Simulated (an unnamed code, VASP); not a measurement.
BaS in VASP and in the unnamed code

POSCAR

```
BaS
1.0
    0.0000000000      3.2117958739      3.2117958739
    3.3402677089      0.0000000000      3.2117958739
    3.3402677089      3.2117958739      0.0000000000
Ba S
1 1
Direct
    0.0000000000      0.0000000000      0.0000000000
    0.5000000000      0.5000000000      0.5000000000
```

Contents of INCAR.step1:

```
SYSTEM = BaS
PREC = Accurate ; ENCUT = 520
EDIFF = 1E-5 ; ISMEAR = 0
SIGMA = 0.01 ; LREAL = .False.
LASPH = .True. ; NELM = 80
ALGO = Normal ; ISIF = 2
LWAVE = .True. ; LCHARG = .False.
NBANDS = 15 ; GGA = PE
KPAR = 2
```

Contents of INCAR.step2:

```
SYSTEM = BaS
PREC = Accurate ; ENCUT = 520
EDIFF = 1E-7 ; ISMEAR = 0
SIGMA = 0.01 ; LREAL = .False.
LASPH = .True. ; NELM = 80
ALGO = Normal ; ISIF = 2
LWAVE = .False. ; LCHARG = .False.
GGA = PE ; LHFCALC = .True.
HFSCREEN = 0.2079 ; PRECFOCK = Normal
NBANDS = 15 ; ISTART = 1
KPAR = 2
```

File KPOINTS:

```
Automatic mesh
0
Gamma
  6 6 6
  0 0 0
```

Input for the unnamed code:

```yaml
crystal:
  lattice:
    - [0.0, 3.2117958739, 3.2117958739]
    - [3.3402677089, 0.0, 3.2117958739]
    - [3.3402677089, 3.2117958739, 0.0]
  atoms:
    - { symbol: Ba, position: [0.0, 0.0, 0.0] }
    - { symbol: S, position: [0.5, 0.5, 0.5] }
kpoints:
  mp_grid: { grid: [6, 6, 6] }
  band_path:
    path:
      - [0.0, 0.0, 0.0]
      - [0.5, 0.0, 0.5]
      - [0.625, 0.25, 0.625]
      - [0.375, 0.375, 0.75]
      - [0.5, 0.5, 0.5]
      - [0.5, 0.25, 0.75]
    npoints: 1
hamiltonian:
  xc: hse06
scf:
  occupations: { method: fixed }
  n_extra_bands: 4
output:
  forces: true
  stress: true
  eigenvalues: true
```

Change from the starting cell: uniaxial x strain +4.0%.

Alike in both runs: task single point; functional HSE06; k mesh 6 × 6 × 6; no spin polarisation.

|  | VASP | unnamed code |
| --- | --- | --- |
| version | VASP 6.6.1 | unnamed code |
| potentials or method | VASP PAW PBE potentials, release 64 (Ba_sv, S) | plane waves, PAW |
| plane-wave cutoff (eV) | 520 | 420 |
| occupations | gaussian, width 0.01 eV | fixed |
| valence electrons in the cell | 16 | 16 |

The unnamed code gave:

| Item | Value |
| --- | --- |
| gap on the k mesh at the Fermi level (eV) | 3.15 |
| pressure (GPa) | -1.7 |
| traceless stress, the component that is largest in VASP (GPa) | -1.43 |

Q: What did VASP give for the same quantities?

A: gap on the k mesh at the Fermi level (eV): 3.07; pressure (GPa): -1.3; traceless stress, the component that is largest in VASP (GPa): -1.58.

The unnamed code's warnings: stress exchange threshold loose, stress scf threshold loose.

Neither program's run includes spin-orbit coupling.

Run times:

|  | VASP | unnamed code |
| --- | --- | --- |
| wall time | not given | 45 s |
| run on | 2 cores (one MPI rank each) | 4 threads |
| processor | Intel Xeon 6975P-C (Granite Rapids) | Arm Neoverse V1 |
| launch command | `mpirun -np 2 vasp_std > vasp.out` | `dft run input.yaml --threads 4 --pin off --max-ram 4608MiB --backend cpu --events-out ev --progress --plain --runs-dir out` |

Each run was timed once on a shared host, so it is rough. A time includes anything else that the run computed. The unnamed code was a development build.
